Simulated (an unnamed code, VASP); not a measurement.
In2Se3 in VASP and in the unnamed code

The input INCAR:

```
SYSTEM = In2Se3
PREC = Accurate
ENCUT = 500
EDIFF = 1E-6
ISMEAR = 0
SIGMA = 0.1
LREAL = .False.
LASPH = .True.
NELM = 120
ALGO = Normal
ISIF = 2
LWAVE = .False.
LCHARG = .True.
GGA = PS
LELF = .True.
LVHAR = .True.
NBANDS = 30
GGA_COMPAT = .False.
```

KPOINTS

```
Automatic mesh
0
Gamma
  6 6 2
  0 0 0
```

The input POSCAR:

```
In2Se3
1.0
    3.9460230515      0.0000000000      0.0000000000
   -1.9730115258      3.4173562065      0.0000000000
    0.0000000000      0.0000000000      9.5760204963
In Se
2 3
Direct
    0.3333333333      0.6666666667      0.8070301760
    0.6666666667      0.3333333333      0.1929698240
    0.0000000000      0.0000000000      0.0000000000
    0.3333333333      0.6666666667      0.3328851698
    0.6666666667      0.3333333333      0.6671148302
```

Input for the unnamed code:

```yaml
crystal:
  lattice:
    - [3.9460230515, 0.0, 0.0]
    - [-1.9730115258, 3.4173562065, 0.0]
    - [0.0, 0.0, 9.5760204963]
  atoms:
    - { symbol: In, position: [0.3333333333, 0.6666666667, 0.807030176] }
    - { symbol: In, position: [0.6666666667, 0.3333333333, 0.192969824] }
    - { symbol: Se, position: [0.0, 0.0, 0.0] }
    - { symbol: Se, position: [0.3333333333, 0.6666666667, 0.3328851698] }
    - { symbol: Se, position: [0.6666666667, 0.3333333333, 0.6671148302] }
basis:
  ecutwfc: 420
kpoints:
  mp_grid: { grid: [6, 6, 2] }
hamiltonian:
  xc: pbesol
  pseudopotentials: { kind: paw, paw: { folder: soft_1 } }
scf:
  occupations: { method: gaussian, width: 0.1 }
output:
  forces: true
  stress: true
  eigenvalues: true
```

Alike in both runs: task single point; functional PBEsol; k mesh 6 × 6 × 2; occupations gaussian, width 0.1 eV; no spin polarisation.

|  | VASP | unnamed code |
| --- | --- | --- |
| version | VASP 6.6.1 | unnamed code |
| potentials or method | VASP PAW PBE potentials, release 64 (In_d, Se) | scalar-relativistic, plane waves, PAW |
| plane-wave cutoff (eV) | 500 | 420 |
| valence electrons in the cell | 44 | 74 |

```csv
,VASP,unnamed code,unnamed code less VASP
gap on the k mesh at the Fermi level (eV),none,none,-
pressure (GPa),0.1,0.0,-0.10
"traceless stress, the component that is largest in VASP (GPa)",-0.24,-0.22,+0.020
rms of the force components (eV/Å),0.030,0.026,-0.0044
```

VASP's potentials were made for PBE, not for PBEsol, and the unnamed code warns of the same on its side. Atom by atom the forces differ by 0.006 eV/Å (rms over components). A gap of «none» marks a metal or a gap that the smearing closes. VASP's potentials hold 44 valence electrons a cell and the unnamed code's 74, so a difference there can come from the potentials and not from the codes.

Run times:

- unnamed code: 1.9 s of wall time on 2 threads of an Intel Xeon at 2.3 GHz, started by `dft run input.yaml --threads 2 --pin off --max-ram 6144MiB --backend cpu --events-out ev --progress --plain --runs-dir out`.

Each run was timed once on a host shared with other jobs, which can slow it. A run may also have computed things that aren't shown. The unnamed code was a development build. These times show the scale of the cost.
